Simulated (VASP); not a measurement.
# Sc3Al (P1) in VASP: further runs, part 2 of 2

VASP 6.6.1. The steps go on from the part before.

## 3. Single point, PBEsol

This run uses another cell than the first one, of 21.76 Å³/atom.

Input file INCAR:

```
SYSTEM = Sc3Al
  PREC = Accurate
  ENCUT = 520
  EDIFF = 1E-6
  ISMEAR = -1
  SIGMA = 0.1
  LREAL = .False.
  LASPH = .True.
  NELM = 60
  ALGO = Normal
  ISIF = 2
  LWAVE = .False.
  LCHARG = .True.
  GGA = PS
  LELF = .True.
  LVHAR = .True.
  NBANDS = 26
```

Input file KPOINTS:

```
Automatic mesh
0
Gamma
  4 4 4
  0 0 0
```

Input file POSCAR:

```
Sc3Al
1.0
    4.4319900000      0.0000000000      0.0000000000
    0.0000000000      4.4319900000      0.0000000000
    0.0000000000      0.0000000000      4.4319900000
Sc Al
3 1
Direct
    0.4941600000      0.9989900000      0.4762500000
    0.9882300000      0.4777000000      0.5086300000
    0.4967900000      0.4830900000      0.9930900000
    0.0011500000      0.0057400000      0.9906200000
```

Potentials or basis: VASP PAW PBE potentials, release 64 (Sc_sv, Al).

Run with:

```
> cat potpaw_PBE.64/Sc_sv/POTCAR potpaw_PBE.64/Al/POTCAR > POTCAR
> mpirun -np 1 vasp_std > vasp.out
```

OUTCAR:

```text
SYSTEM = Sc3Al
   PREC = Accurate
   ENCUT = 520
   EDIFF = 1E-6
   ISMEAR = -1
   LREAL = .False.
   LASPH = .True.
   NELM = 60
   ISIF = 2
   GGA = PS

 ion  position               nearest neighbor table
   1  0.494  0.999  0.476-   3 3.03   2 3.05   4 3.07   2 3.09   4 3.11   3 3.13   3 3.14   4 3.16
                             2 3.19   4 3.20   2 3.22   3 3.24
   2  0.988  0.478  0.509-   4 2.99   1 3.05   3 3.06   1 3.09   4 3.11   3 3.11   3 3.16   4 3.17
                             1 3.19   3 3.21   1 3.22   4 3.28
   3  0.497  0.483  0.993-   1 3.03   4 3.05   2 3.06   4 3.08   2 3.11   1 3.13   1 3.14   2 3.16
                             4 3.19   2 3.21   4 3.22   1 3.24
   4  0.001  0.006  0.991-   2 2.99   3 3.05   1 3.07   3 3.08   2 3.11   1 3.11   1 3.16   2 3.17
                             3 3.19   1 3.20   3 3.22   2 3.28

  LATTYP: Found a simple cubic cell.
 ALAT       =     4.4319900000

  Lattice vectors:

 A1 = (   4.4319900000,   0.0000000000,   0.0000000000)
 A2 = (   0.0000000000,   4.4319900000,   0.0000000000)
 A3 = (   0.0000000000,   0.0000000000,   4.4319900000)

Analysis of symmetry for initial positions (statically):
=====================================================================
 Subroutine PRICEL returns:
 Original cell was already a primitive cell.

 Routine SETGRP: Setting up the symmetry group for a
 simple cubic supercell.

 Subroutine GETGRP returns: Found  1 space group operations
 (whereof  1 operations were pure point group operations)
 out of a pool of 48 trial point group operations.

The static configuration has the point symmetry C_1 .

Analysis of symmetry for dynamics (positions and initial velocities):
=====================================================================
 Subroutine PRICEL returns:
 Original cell was already a primitive cell.

 Routine SETGRP: Setting up the symmetry group for a
 simple cubic supercell.

 Subroutine GETGRP returns: Found  1 space group operations
 (whereof  1 operations were pure point group operations)
 out of a pool of 48 trial point group operations.

The dynamic configuration has the point symmetry C_1 .

 Subroutine INISYM returns: Found  1 space group operations
 (whereof  1 operations are pure point group operations),
 and found     1 'primitive' translations

----------------------------------------------------------------------------------------

                                     Primitive cell

  volume of cell :      87.0555

  direct lattice vectors                    reciprocal lattice vectors
     4.431990000  0.000000000  0.000000000     0.225632278  0.000000000  0.000000000
     0.000000000  4.431990000  0.000000000     0.000000000  0.225632278  0.000000000
     0.000000000  0.000000000  4.431990000     0.000000000  0.000000000  0.225632278

  length of vectors
     4.431990000  4.431990000  4.431990000     0.225632278  0.225632278  0.225632278

  position of ions in fractional coordinates (direct lattice)
     0.494160000  0.998990000  0.476250000
     0.988230000  0.477700000  0.508630000
     0.496790000  0.483090000  0.993090000
     0.001150000  0.005740000  0.990620000

  ion indices of the primitive-cell ions
[... 28 lines left out ...]
 ===========================================

 Found     36 irreducible k-points:

 Following reciprocal coordinates:
            Coordinates               Weight
  0.000000  0.000000  0.000000      1.000000
  0.250000  0.000000  0.000000      2.000000
  0.000000  0.250000  0.000000      2.000000
  0.000000  0.000000  0.250000      2.000000
  0.500000  0.000000  0.000000      1.000000
  0.000000  0.500000  0.000000      1.000000
[... 16 lines left out ...]
  0.250000  0.250000  0.250000      2.000000
 -0.250000  0.250000  0.250000      2.000000
 [... further k-points ...]
   k-points           NKPTS =     36   k-points in BZ     NKDIM =     36   number of bands    NBANDS=     26
   number of dos      NEDOS =    301   number of ions     NIONS =      4
   total plane-waves  NPLWV =  46656
   dimension x,y,z NGX =    36 NGY =   36 NGZ =   36
   dimension x,y,z NGXF=    72 NGYF=   72 NGZF=   72
   ions per type =               3   1
   NGX,Y,Z   is equivalent  to a cutoff of  13.50, 13.50, 13.50 a.u.
   NGXF,Y,Z  is equivalent  to a cutoff of  27.01, 27.01, 27.01 a.u.
 SYSTEM =  Sc3Al
   PREC   = accura    normal or accurate (medium, high low for compatibility)
   ISTART =      0    job   : 0-new  1-cont  2-samecut
   ICHARG =      2    charge: 1-file 2-atom 10-const
   ISPIN  =      1    spin polarized calculation?
   LNONCOLLINEAR =      F non collinear calculations
   LSORBIT =      F    spin-orbit coupling
   LASPH  =      T    aspherical Exc in radial PAW
   ENCUT  =  520.0 eV  38.22 Ry    6.18 a.u.   8.24  8.24  8.24*2*pi/ulx,y,z
   NELM   =     60;   NELMIN=  2; NELMDL= -5     # of ELM steps
   EDIFF  = 0.1E-05   stopping-criterion for ELM
   LREAL  =      F    real-space projection
   EDIFFG = 0.1E-04   stopping-criterion for IOM
   NSW    =      0    number of steps for IOM
   IBRION =     -1    ionic relax: 0-MD 1-quasi-New 2-CG
   NFREE  =      0    steps in history (QN), initial steepest desc. (CG)
   ISIF   =      2    stress and relaxation
   ISYM   =      2    0-nonsym 1-usesym 2-fastsym
   POTIM  = 0.5000    time-step for ionic-motion
   TEBEG  =    0.0;   TEEND  =   0.0 temperature during run
   PSTRESS=    0.0 pullay stress
   NELECT =      36.0000    total number of electrons
   NUPDOWN=      -1.0000    fix difference up-down
   EMIN   =  10.00;   EMAX   =-10.00  energy-range for DOS
   EFERMI =   0.00;   METHOD = LEGACY
   ISMEAR =    -1;   SIGMA  =   0.10  broadening in eV -4-tet -1-fermi 0-gaus
   EFERMI_NEDOS =   21; number of points for ismear=-14 and -15
   IALGO  =     38    algorithm
   IMIX   =      4    mixing-type and parameters
     AMIX     =   0.40;   BMIX     =  1.00
     AMIX_MAG =   1.60;   BMIX_MAG =  1.00
  volume/ion in A,a.u.               =      21.76       146.87
  Fermi-wavevector in a.u.,A,eV,Ry     =   1.219673  2.304849 20.240071  1.487603
  Thomas-Fermi vector in A             =   2.354917
   LORBIT       =      0    0 simple, 1 ext, 2 COOP (PROOUT), +10 PAW based schemes
   GGA     = PS    functional components
   LHFCALC =     F    Hartree Fock is set to
   AEXX    =    0.0000 exact exchange contribution
   IVDW    =     0    specifies the selected vdW correction
   LEPSILON=     F    determine dielectric tensor
   LRPA    =     F    only Hartree local field effects (RPA)
 non-spin polarized calculation
  energy-cutoff  :      520.00
  volume of cell :       87.06
 maximum number of plane-waves:      2360
 NGX is ok and might be reduce to    36
   NGX = 17   NGY = 17   NGZ = 17

 number of electron      36.0000003 magnetization

 Free energy of the ion-electron system (eV)
  ---------------------------------------------------
  ext. energy  EPLUGINS =         0.00000000
  ---------------------------------------------------
  free energy    TOTEN  =       -24.94867596 eV

  energy without entropy =      -24.79278415  energy(sigma->0) =      -24.87073005

 E-fermi :   4.5732     XC(G=0): -10.1961

 val. band max:        4.5203977827   @ k =   0.2500  -0.2500   0.2500
 cond. band min:       4.5983783770   @ k =   0.2500  -0.2500   0.2500
 fundamental gap:      0.0779805944
 Fermi energy:         4.5732091958

 k-point     1 :       0.0000    0.0000    0.0000
  band No.  band energies     occupation
      1     -44.6165      2.00000
      2     -44.5150      2.00000
      3     -44.5118      2.00000
      4     -23.5167      2.00000
      5     -23.5145      2.00000
      6     -23.5070      2.00000
[... 685 lines left out ...]
     25       7.1256      0.00000
     26       7.2211      0.00000

 [... further k-points ...]

------------------------ aborting loop because EDIFF is reached ----------------------------------------

  FORCE on cell =-STRESS in cart. coord.  units (eV):
  Direction    XX          YY          ZZ          XY          YZ          ZX
  --------------------------------------------------------------------------------------
  -------------------------------------------------------------------------------------
  Total       -1.1534647     -1.0898796     -1.0794150      0.0283408     -0.1711959      0.0068672
  in kB      -21.2284645    -20.0582391    -19.8656475      0.5215858     -3.1507033      0.1263838
  external PRESSURE =     -20.3841170 kB  Pullay stress =       0.0000000 kB

 VOLUME and BASIS-vectors are now :
 -----------------------------------------------------------------------------
  energy-cutoff  :      520.00
  volume of cell :       87.06
      direct lattice vectors                 reciprocal lattice vectors
     4.431990000  0.000000000  0.000000000     0.225632278  0.000000000  0.000000000
     0.000000000  4.431990000  0.000000000     0.000000000  0.225632278  0.000000000
     0.000000000  0.000000000  4.431990000     0.000000000  0.000000000  0.225632278

 POSITION                                       TOTAL-FORCE (eV/Angst)
 -----------------------------------------------------------------------------------
      2.19011      4.42751      2.11074        -0.026521     -0.412401      0.401141
      4.37983      2.11716      2.25424         0.264026      0.432929     -0.415174
      2.20177      2.14105      4.40136        -0.092419      0.295192     -0.031080
      0.00510      0.02544      4.39042        -0.145087     -0.315721      0.045113
 -----------------------------------------------------------------------------------
    total drift:                               -0.000263     -0.000311      0.000009

  FREE ENERGIE OF THE ION-ELECTRON SYSTEM (eV)
  ---------------------------------------------------
  free  energy   TOTEN  =       -24.9486759586 eV

  energy  without entropy=      -24.7927841489  energy(sigma->0) =      -24.87073005
```

OSZICAR:

```text
N       E                     dE             d eps       ncg     rms          rms(c)
DAV:   1     0.628539021394E+03    0.62854E+03   -0.16074E+04  1896   0.139E+03
DAV:   2     0.103042707002E+02   -0.61823E+03   -0.60919E+03  2472   0.630E+02
DAV:   3    -0.267921568643E+02   -0.37096E+02   -0.36162E+02  3104   0.197E+02
DAV:   4    -0.279529945169E+02   -0.11608E+01   -0.11388E+01  3160   0.345E+01
DAV:   5    -0.279797678374E+02   -0.26773E-01   -0.26737E-01  3160   0.649E+00    0.110E+01
DAV:   6    -0.251294556028E+02    0.28503E+01   -0.10843E+01  2822   0.260E+01    0.308E+00
DAV:   7    -0.249866858667E+02    0.14277E+00   -0.56756E-01  2968   0.655E+00    0.118E+00
DAV:   8    -0.249515748452E+02    0.35111E-01   -0.49234E-02  2864   0.141E+00    0.402E-01
DAV:   9    -0.249489608814E+02    0.26140E-02   -0.12745E-02  3176   0.109E+00    0.177E-01
DAV:  10    -0.249487290273E+02    0.23185E-03   -0.16793E-03  3312   0.574E-01    0.102E-01
DAV:  11    -0.249486750279E+02    0.53999E-04   -0.40623E-04  2992   0.221E-01    0.352E-02
DAV:  12    -0.249486798003E+02   -0.47724E-05   -0.22414E-05  3160   0.544E-02    0.215E-02
DAV:  13    -0.249486760901E+02    0.37103E-05   -0.95338E-06  2664   0.285E-02    0.292E-03
DAV:  14    -0.249486759586E+02    0.13142E-06   -0.58639E-07  1800   0.117E-02
   1 F= -.24948676E+02 E0= -.24870730E+02  d E =-.155892E+00
```

Run time: 37 s. Hardware: 1 thread of Intel Xeon 6975P-C (Granite Rapids), shared host; peak memory 0.23 GiB.

Results:

| Property | Result |
| --- | --- |
| Free energy | -24.9487 eV |
| Pressure | -2.0 GPa |
| Largest force | 0.655 eV/Å |
| Band gap on the k mesh | zero (bands 18 and 19 overlap by 1.31 eV) |

Forces on the atoms (eV/Å):
```
Sc  -0.027 -0.412  0.401
Sc   0.264  0.433 -0.415
Sc  -0.092  0.295 -0.031
Al  -0.145 -0.316  0.045
```

Caveat: the PAW data sets were made with another functional, which shifts forces and pressure a little.

## 4. Single point, PBEsol

This run uses another cell than the first one, of 21.76 Å³/atom.

Input file INCAR:

```
SYSTEM = Sc3Al
PREC = Accurate
ENCUT = 520
EDIFF = 1E-6
ISMEAR = -1
SIGMA = 0.1
LREAL = .False.
LASPH = .True.
NELM = 60
ALGO = Normal
ISIF = 2
LWAVE = .False.
LCHARG = .False.
GGA = PS
NBANDS = 26
```

Input file KPOINTS:

```
regular mesh
0
Gamma
  4 4 4
  0 0 0
```

Changes to POSCAR since step 3:

```diff
@@ -10,3 +10,3 @@
     0.9882300000      0.4777000000      0.5086300000
-    0.4967900000      0.4830900000      0.9930900000
+    0.4979181614      0.4830900000      0.9930900000
     0.0011500000      0.0057400000      0.9906200000
```

Run with:

```
> cat potpaw_PBE.64/Sc_sv/POTCAR potpaw_PBE.64/Al/POTCAR > POTCAR
> mpirun -np 1 vasp_std > vasp.out
```

Wall time 35 s (1 thread of Intel Xeon 6975P-C (Granite Rapids), shared host); peak memory 0.23 GiB.

The run converged. Its results:

```yaml
Free_energy: -24.9482 eV
Pressure: -2.0 GPa
Largest_force: 0.661 eV/Å
Band_gap_on_the_k_mesh: zero (bands 18 and 19 overlap by 1.31 eV)
```

Forces on the atoms (eV/Å):
```
Sc  -0.022 -0.412  0.401
Sc   0.278  0.433 -0.415
Sc  -0.117  0.295 -0.031
Al  -0.139 -0.316  0.045
```

Stress tensor (GPa, compression positive):
```
-2.12  0.04  0.00
 0.04 -2.01 -0.31
 0.00 -0.31 -1.98
```

Levels at points of the mesh, in eV from the Fermi level:
```tsv
k point	band 14	band 15	band 16	band 17	band 18	band 19	band 20	band 21	band 22	band 23
(0.00, 0.00, 0.00)	-2.47	-1.02	-0.98	-0.39	-0.38	-0.37	0.65	0.65	0.68	2.35
(0.50, 0.00, 0.00)	-4.00	-1.29	-0.81	-0.76	0.10	0.24	0.87	0.91	1.54	1.59
(0.00, 0.50, 0.00)	-4.00	-1.29	-0.79	-0.77	0.09	0.22	0.89	0.91	1.52	1.56
(0.00, 0.00, 0.50)	-4.00	-1.27	-0.78	-0.76	0.14	0.20	0.87	0.89	1.59	1.64
(0.50, 0.50, 0.00)	-2.76	-2.76	-1.49	-0.89	0.24	0.51	0.52	1.11	1.13	1.74
(0.00, 0.50, 0.50)	-2.76	-2.76	-1.49	-0.92	0.23	0.48	0.48	1.12	1.15	1.76
(0.50, 0.00, 0.50)	-2.76	-2.76	-1.49	-0.89	0.22	0.46	0.47	1.14	1.17	1.80
(0.50, 0.50, 0.50)	-1.49	-1.48	-1.46	-1.10	-1.08	-1.07	0.44	1.42	1.45	1.46
```

Caveat: the PAW data sets were made with another functional, which shifts forces and pressure a little.
